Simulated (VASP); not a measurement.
# Li5Sc (P6/mmm) in VASP: single point with PBE

Aim: the single point of Li5Sc with PBE.

Everything below comes from runs of VASP 6.6.1. Logs are shortened: lines on timing, memory, paths and dates and some standing lists are left out, and cuts for length are marked.

## 1. The cell of the first run

Symmetry: P6/mmm, No. 191, hexagonal system. The conventional cell has a = 5.574 Å, b = 5.574 Å, c = 4.538 Å, α = 90.00°, β = 90.00°, γ = 120.00°. Li (site symmetry -6m2) has 9 Li at 2.78 to 3.22 Å and 3 Sc at 3.22 Å within 3.7 Å. Within 3.7 Å of Li (site symmetry mmm) lie 8 Li at 2.78 to 2.79 Å and 4 Sc at 3.59 Å. Within 3.7 Å of Li (site symmetry mmm) lie 8 Li at 2.78 to 2.79 Å and 4 Sc at 3.59 Å. Within 4.2 Å of Sc (site symmetry 6/mmm) lie 18 Li at 3.22 to 3.59 Å.

## 2. Single point, PBE

File INCAR:

```
SYSTEM = Li5Sc
  PREC = Accurate
  ENCUT = 1000
  EDIFF = 1E-6
  ISMEAR = 0
  SIGMA = 0.2
  LREAL = .FALSE.
  LASPH = .TRUE.
  NELM = 300
  ALGO = All
  ISIF = 2
  LWAVE = .FALSE.
  LCHARG = .FALSE.
  GGA = PE
  NBANDS = 38
  GGA_COMPAT = .FALSE.
  ISEARCH = 1
  KPAR = 4
```

File KPOINTS:

```
Automatic mesh
0
G
  6 4 2
  0 0 0
```

File POSCAR:

```
Li5Sc
1.0
    0.0000000000      0.0000000000      4.5381244762
    5.5736575469      0.0000000000      0.0000000000
   -0.0000000001      9.6538580552      0.0000000000
Li Sc
10 2
Direct
    0.0000000000      1.0000000000      0.3333333333
    0.0000000000      0.5000000000      0.8333333333
    0.0000000000      0.5000000000      0.1666666667
    0.0000000000      0.0000000000      0.6666666667
    0.5000000000      1.0000000000      0.5000000000
    0.5000000000      0.5000000000      0.0000000000
    0.5000000000      0.2500000000      0.2500000000
    0.5000000000      0.7500000000      0.7500000000
    0.5000000000      0.7500000000      0.2500000000
    0.5000000000      0.2500000000      0.7500000000
    0.0000000000      0.5000000000      0.5000000000
    0.0000000000      0.0000000000      0.0000000000
```

Potentials or basis: VASP PAW PBE potentials, release 64 (Li_sv, Sc_sv).

Run with:

```bash
$ cat potpaw_PBE.64/Li_sv/POTCAR potpaw_PBE.64/Sc_sv/POTCAR > POTCAR
$ mpirun -np 4 vasp_std > vasp.out
```

OUTCAR:

```text
SYSTEM = Li5Sc
   PREC = Accurate
   ENCUT = 1000
   EDIFF = 1E-6
   ISMEAR = 0
   LREAL = .FALSE.
   LASPH = .TRUE.
   NELM = 300
   ISIF = 2
   GGA = PE

 ion  position               nearest neighbor table
   1  0.000  0.000  0.333-
   2  0.000  0.500  0.833-
   3  0.000  0.500  0.167-
   4  0.000  0.000  0.667-
   5  0.500  0.000  0.500-
   6  0.500  0.500  0.000-
   7  0.500  0.250  0.250-
   8  0.500  0.750  0.750-
   9  0.500  0.750  0.250-
  10  0.500  0.250  0.750-
  11  0.000  0.500  0.500-
  12  0.000  0.000  0.000-

  LATTYP: Found a simple orthorhombic cell.
 ALAT       =     4.5381244762
 B/A-ratio  =     1.2281852506
 C/A-ratio  =     2.1272792551

  Lattice vectors:

 A1 = (   0.0000000000,   0.0000000000,   4.5381244762)
 A2 = (   5.5736575469,   0.0000000000,   0.0000000000)
 A3 = (  -0.0000000001,   9.6538580552,   0.0000000000)

Analysis of symmetry for initial positions (statically):
=====================================================================
 Subroutine PRICEL returns following result:

  LATTYP: Found a hexagonal cell.
 ALAT       =     5.5736575469
 C/A-ratio  =     0.8142094196

  Lattice vectors:

 A1 = (  -5.5736575469,  -0.0000000000,   0.0000000000)
 A2 = (   2.7868287735,  -4.8269290276,   0.0000000000)
 A3 = (   0.0000000000,   0.0000000000,   4.5381244762)

   2 primitive cells build up your supercell.

 Routine SETGRP: Setting up the symmetry group for a
 simple orthorhombic supercell.

 Subroutine GETGRP returns: Found  8 space group operations
 (whereof  8 operations were pure point group operations)
 out of a pool of  8 trial point group operations.

The static configuration has the point symmetry D_2h.

Analysis of symmetry for dynamics (positions and initial velocities):
=====================================================================
 Subroutine PRICEL returns following result:

  LATTYP: Found a hexagonal cell.
 ALAT       =     5.5736575469
 C/A-ratio  =     0.8142094196

  Lattice vectors:

 A1 = (  -5.5736575469,  -0.0000000000,   0.0000000000)
 A2 = (   2.7868287735,  -4.8269290276,   0.0000000000)
 A3 = (   0.0000000000,   0.0000000000,   4.5381244762)

   2 primitive cells build up your supercell.

 Routine SETGRP: Setting up the symmetry group for a
 simple orthorhombic supercell.

 Subroutine GETGRP returns: Found  8 space group operations
 (whereof  8 operations were pure point group operations)
 out of a pool of  8 trial point group operations.

The dynamic configuration has the point symmetry D_2h.

 Subroutine INISYM returns: Found  8 space group operations
 (whereof  8 operations are pure point group operations),
 and found     2 'primitive' translations

----------------------------------------------------------------------------------------

                                     Primitive cell

  volume of cell :     122.0921

  direct lattice vectors                    reciprocal lattice vectors
    -5.573657547 -0.000000000  0.000000000    -0.179415400 -0.103585530  0.000000000
     2.786828774 -4.826929028  0.000000000     0.000000000 -0.207171059  0.000000000
     0.000000000  0.000000000  4.538124476     0.000000000  0.000000000  0.220355348

  length of vectors
     5.573657547  5.573657547  4.538124476     0.207171059  0.207171059  0.220355348

  position of ions in fractional coordinates (direct lattice)
     0.666666667  0.333333333  0.000000000
     0.333333333  0.666666667  0.000000000
     0.500000000  0.000000000  0.500000000
     0.500000000  0.500000000  0.500000000
     0.000000000  0.500000000  0.500000000
     0.000000000  0.000000000  0.000000000

  ion indices of the primitive-cell ions
   primitive index   ion index
                 1           1
                 2           4
                 3           5
                 4           7
                 5           9
                 6          12

----------------------------------------------------------------------------------------

 KPOINTS: Automatic mesh

Automatic generation of k-mesh.
 Grid dimensions read from file:
 generate k-points for:    6    4    2

 Generating k-lattice:

  Cartesian coordinates                     Fractional coordinates (reciprocal lattice)
     0.000000000  0.000000000  0.036725891     0.166666667  0.000000000  0.000000000
     0.044853850  0.000000000  0.000000000     0.000000000  0.250000000  0.000000000
     0.000000000  0.051792765  0.000000000     0.000000000  0.000000000  0.500000000

  Length of vectors
     0.036725891  0.044853850  0.051792765

  Shift w.r.t. Gamma in fractional coordinates (k-lattice)
     0.000000000  0.000000000  0.000000000

 Subroutine IBZKPT returns following result:
 ===========================================

 Found     24 irreducible k-points:

 Following reciprocal coordinates:
            Coordinates               Weight
  0.000000  0.000000  0.000000      1.000000
  0.166667  0.000000  0.000000      2.000000
  0.333333  0.000000  0.000000      2.000000
  0.500000  0.000000  0.000000      1.000000
  0.000000  0.250000 -0.000000      2.000000
  0.166667  0.250000 -0.000000      4.000000
[... 16 lines left out ...]
  0.333333  0.500000  0.500000      2.000000
  0.500000  0.500000  0.500000      1.000000
   k-points           NKPTS =     24   k-points in BZ     NKDIM =     24   number of bands    NBANDS=     38
   number of dos      NEDOS =    301   number of ions     NIONS =     12
   total plane-waves  NPLWV = 288000
   dimension x,y,z NGX =    48 NGY =   60 NGZ =  100
   dimension x,y,z NGXF=    96 NGYF=  120 NGZF=  200
   ions per type =              10   2
   NGX,Y,Z   is equivalent  to a cutoff of  17.58, 17.90, 17.22 a.u.
   NGXF,Y,Z  is equivalent  to a cutoff of  35.17, 35.79, 34.44 a.u.
 SYSTEM =  Li5Sc
   PREC   = accura    normal or accurate (medium, high low for compatibility)
   ISTART =      0    job   : 0-new  1-cont  2-samecut
   ICHARG =      2    charge: 1-file 2-atom 10-const
   ISPIN  =      1    spin polarized calculation?
   LNONCOLLINEAR =      F non collinear calculations
   LSORBIT =      F    spin-orbit coupling
   LASPH  =      T    aspherical Exc in radial PAW
   ENCUT  = 1000.0 eV  73.50 Ry    8.57 a.u.  11.70 14.37 24.89*2*pi/ulx,y,z
   NELM   =    300;   NELMIN=  2; NELMDL= -5     # of ELM steps
   EDIFF  = 0.1E-05   stopping-criterion for ELM
   LREAL  =      F    real-space projection
   EDIFFG = 0.1E-04   stopping-criterion for IOM
   NSW    =      0    number of steps for IOM
   IBRION =     -1    ionic relax: 0-MD 1-quasi-New 2-CG
   NFREE  =      0    steps in history (QN), initial steepest desc. (CG)
   ISIF   =      2    stress and relaxation
   ISYM   =      2    0-nonsym 1-usesym 2-fastsym
   POTIM  = 0.5000    time-step for ionic-motion
   TEBEG  =    0.0;   TEEND  =   0.0 temperature during run
   PSTRESS=    0.0 pullay stress
   NELECT =      52.0000    total number of electrons
   NUPDOWN=      -1.0000    fix difference up-down
   EMIN   =  10.00;   EMAX   =-10.00  energy-range for DOS
   EFERMI =   0.00;   METHOD = LEGACY
   ISMEAR =     0;   SIGMA  =   0.20  broadening in eV -4-tet -1-fermi 0-gaus
   EFERMI_NEDOS =   21; number of points for ismear=-14 and -15
   IALGO  =     58    algorithm
   IMIX   =      4    mixing-type and parameters
     AMIX     =   0.40;   BMIX     =  1.00
     AMIX_MAG =   1.60;   BMIX_MAG =  1.00
  volume/ion in A,a.u.               =      20.35       137.32
  Fermi-wavevector in a.u.,A,eV,Ry     =   0.977620  1.847434 13.003644  0.955741
  Thomas-Fermi vector in A             =   2.108332
   LORBIT       =      0    0 simple, 1 ext, 2 COOP (PROOUT), +10 PAW based schemes
   GGA     = PE    functional components
   LHFCALC =     F    Hartree Fock is set to
   AEXX    =    0.0000 exact exchange contribution
   IVDW    =     0    specifies the selected vdW correction
   LEPSILON=     F    determine dielectric tensor
   LRPA    =     F    only Hartree local field effects (RPA)
 non-spin polarized calculation
 Gauss-broadening in eV      SIGMA  =   0.20
  energy-cutoff  :     1000.00
  volume of cell :      244.18
 maximum number of plane-waves:     17592
 NGX is ok and might be reduce to    48

 number of electron      52.0000007 magnetization

 Free energy of the ion-electron system (eV)
  ---------------------------------------------------
  ext. energy  EPLUGINS =         0.00000000
  ---------------------------------------------------
  free energy    TOTEN  =       -29.32635436 eV

  energy without entropy =      -29.09689467  energy(sigma->0) =      -29.21162451

 E-fermi :   1.2906     XC(G=0):  -7.7454

 val. band max:        1.2777689495   @ k =   0.3333   0.0000   0.5000
 cond. band min:       1.3027652494   @ k =   0.3333   0.5000  -0.0000
 fundamental gap:      0.0249962999
 Fermi energy:         1.2906154854

 k-point     1 :       0.0000    0.0000    0.0000
  band No.  band energies     occupation
      1     -49.3807      2.00000
      2     -49.3807      2.00000
      3     -44.8891      2.00000
      4     -44.8809      2.00000
      5     -44.8692      2.00000
      6     -44.8628      2.00000
[... 30 lines left out ...]
     37       3.2207      0.00000
     38       4.0735      0.00000

 k-point     2 :       0.1667    0.0000    0.0000
  band No.  band energies     occupation
      1     -49.3807      2.00000
      2     -49.3807      2.00000
      3     -44.8887      2.00000
      4     -44.8806      2.00000
      5     -44.8691      2.00000
      6     -44.8628      2.00000
[... 30 lines left out ...]
     37       2.9052      0.00000
     38       3.7478      0.00000
[... 859 lines left out ...]
     37       3.2646      0.00000
     38       3.2842      0.00000

 k-point    24 :       0.5000    0.5000    0.5000
  band No.  band energies     occupation
      1     -49.3805      2.00000
      2     -49.3805      2.00000
      3     -44.8786      2.00000
      4     -44.8786      2.00000
      5     -44.8713      2.00000
      6     -44.8713      2.00000
[... 30 lines left out ...]
     37       2.9747      0.00000
     38       3.1001      0.00000

------------------------ aborting loop because EDIFF is reached ----------------------------------------

  FORCE on cell =-STRESS in cart. coord.  units (eV):
  Direction    XX          YY          ZZ          XY          YZ          ZX
  --------------------------------------------------------------------------------------
  -------------------------------------------------------------------------------------
  Total        0.1205245      0.0189233      0.0589567     -0.0000000      0.0000000      0.0000000
  in kB        0.7908027      0.1241623      0.3868353     -0.0000000      0.0000000      0.0000000
  external PRESSURE =       0.4339335 kB  Pullay stress =       0.0000000 kB

 VOLUME and BASIS-vectors are now :
 -----------------------------------------------------------------------------
  energy-cutoff  :     1000.00
  volume of cell :      244.18
      direct lattice vectors                 reciprocal lattice vectors
     0.000000000  0.000000000  4.538124476     0.000000000  0.000000000  0.220355348
     5.573657547  0.000000000  0.000000000     0.179415400  0.000000000  0.000000000
    -0.000000000  9.653858055  0.000000000     0.000000000  0.103585530  0.000000000

 POSITION                                       TOTAL-FORCE (eV/Angst)
 -----------------------------------------------------------------------------------
     -0.00000      3.21795      0.00000         0.000000     -0.000998     -0.000000
      2.78683      8.04488      0.00000         0.000000     -0.000998     -0.000000
      2.78683      1.60898      0.00000        -0.000000      0.000998     -0.000000
     -0.00000      6.43591      0.00000        -0.000000      0.000998     -0.000000
     -0.00000      4.82693      2.26906        -0.000000      0.000000     -0.000000
      2.78683      0.00000      2.26906        -0.000000      0.000000     -0.000000
      1.39341      2.41346      2.26906        -0.000000      0.000000      0.000000
      4.18024      7.24039      2.26906        -0.000000      0.000000      0.000000
      4.18024      2.41346      2.26906        -0.000000      0.000000     -0.000000
      1.39341      7.24039      2.26906        -0.000000      0.000000     -0.000000
      2.78683      4.82693      0.00000        -0.000000      0.000000     -0.000000
      0.00000      0.00000      0.00000        -0.000000      0.000000     -0.000000
 -----------------------------------------------------------------------------------
    total drift:                               -0.000000     -0.000000      0.000000

  FREE ENERGIE OF THE ION-ELECTRON SYSTEM (eV)
  ---------------------------------------------------
  free  energy   TOTEN  =       -29.3263543618 eV

  energy  without entropy=      -29.0968872890  energy(sigma->0) =      -29.21162083
```

Run time: 4.8 min. Hardware: 4 MPI ranks of AMD EPYC 9R45 (Zen 5), shared host; peak memory 1.3 GiB.

What came out:

```
Free energy            : -29.3264 eV
Pressure               : 0.0 GPa
Band gap on the k mesh : zero (bands 26 and 27 overlap by 0.77 eV)
```

The gap in the log of VASP goes by the Fermi energy; the results here count the filled bands.